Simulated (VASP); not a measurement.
Here is a VASP 6.6.1 calculation.

File POSCAR.step1:

```
BeSe
1.0
    0.0000000000      2.4565470947      2.4565470947
    2.4565470947      0.0000000000      2.4565470947
    2.4565470947      2.4565470947      0.0000000000
Se Be
1 1
Direct
    0.7500000000      0.7500000000      0.7500000000
    0.0000000000      0.0000000000      0.0000000000
```

File POSCAR.step2:

```
BeSe
1.0
    0.0000000000      2.4832507856      2.4832507856
    2.4832507856      0.0000000000      2.4832507856
    2.4832507856      2.4832507856      0.0000000000
Se Be
1 1
Direct
    0.7500000000      0.7500000000      0.7500000000
    0.0000000000      0.0000000000      0.0000000000
```

POSCAR.step3

```
BeSe
1.0
    0.0000000000      2.5093921886      2.5093921886
    2.5093921886      0.0000000000      2.5093921886
    2.5093921886      2.5093921886      0.0000000000
Se Be
1 1
Direct
    0.7500000000      0.7500000000      0.7500000000
    0.0000000000      0.0000000000      0.0000000000
```

The input POSCAR.step4:

```
BeSe
1.0
    0.0000000000      2.5350000000      2.5350000000
    2.5350000000      0.0000000000      2.5350000000
    2.5350000000      2.5350000000      0.0000000000
Se Be
1 1
Direct
    0.7500000000      0.7500000000      0.7500000000
    0.0000000000      0.0000000000      0.0000000000
```

File POSCAR.step5:

```
BeSe
1.0
    0.0000000000      2.5601006423      2.5601006423
    2.5601006423      0.0000000000      2.5601006423
    2.5601006423      2.5601006423      0.0000000000
Se Be
1 1
Direct
    0.7500000000      0.7500000000      0.7500000000
    0.0000000000      0.0000000000      0.0000000000
```

The input POSCAR.step6:

```
BeSe
1.0
    0.0000000000      2.5847185048      2.5847185048
    2.5847185048      0.0000000000      2.5847185048
    2.5847185048      2.5847185048      0.0000000000
Se Be
1 1
Direct
    0.7500000000      0.7500000000      0.7500000000
    0.0000000000      0.0000000000      0.0000000000
```

POSCAR.step7

```
BeSe
1.0
    0.0000000000      2.6088761528      2.6088761528
    2.6088761528      0.0000000000      2.6088761528
    2.6088761528      2.6088761528      0.0000000000
Se Be
1 1
Direct
    0.7500000000      0.7500000000      0.7500000000
    0.0000000000      0.0000000000      0.0000000000
```

The input INCAR:

```
SYSTEM = BeSe
GGA      = PE             ! functional
ISMEAR   = 0              ! smearing method
SIGMA    = 0.03           ! smearing width, eV
LWAVE    = .FALSE.        ! write WAVECAR
LCHARG   = .FALSE.        ! write CHGCAR
ISIF     = 2              ! what is computed and relaxed
NSW      = 0              ! ionic steps
PREC     = Accurate       ! precision mode
LASPH    = .TRUE.         ! aspherical terms in the spheres
LREAL    = .FALSE.        ! projectors in reciprocal space
ALGO     = Normal         ! electronic algorithm
EDIFF    = 1E-7           ! SCF threshold, eV
NELM     = 120            ! most SCF steps
GGA_COMPAT= .FALSE.      
ENCUT    = 650            ! plane-wave cutoff, eV
EFERMI   = MIDGAP
```

The input KPOINTS:

```
Automatic mesh
0
Gamma
  12 12 12
  0 0 0
```

Potentials or basis: VASP PAW PBE potentials, release 64 (Se, Be).

Launch:

```console
$ cat potpaw_PBE.64/Se/POTCAR potpaw_PBE.64/Be/POTCAR > POTCAR
$ cp POSCAR.step1 POSCAR
$ mpirun -np 1 vasp_std > vasp.out
$ cp POSCAR.step2 POSCAR
$ mpirun -np 1 vasp_std > vasp.out
$ cp POSCAR.step3 POSCAR
$ mpirun -np 1 vasp_std > vasp.out
$ cp POSCAR.step4 POSCAR
$ mpirun -np 1 vasp_std > vasp.out
$ cp POSCAR.step5 POSCAR
$ mpirun -np 1 vasp_std > vasp.out
$ cp POSCAR.step6 POSCAR
$ mpirun -np 1 vasp_std > vasp.out
$ cp POSCAR.step7 POSCAR
$ mpirun -np 1 vasp_std > vasp.out
```

Problem. Estimate the bulk modulus.

Solution. 75 GPa.

Problem. Estimate the equilibrium volume.

Solution. 17.39 Å³/atom.

Energy against volume, from the lowest point:
| volume (Å³/atom) | energy (meV/atom) |
| --- | --- |
| 14.824 | 114.97 |
| 15.313 | 71.48 |
| 15.802 | 39.68 |
| 16.290 | 18.02 |
| 16.779 | 5.17 |
| 17.268 | 0.00 |
| 17.757 | 1.51 |

PBE usually gives volumes a little too large and moduli too small. Zero-point motion and thermal expansion aren't in these numbers.

Timing: the PBE equation of state behind this (2 atoms in its input) took 74 s on one MPI rank of Intel Xeon 6975P-C (Granite Rapids). The host was shared, so the time is rough.
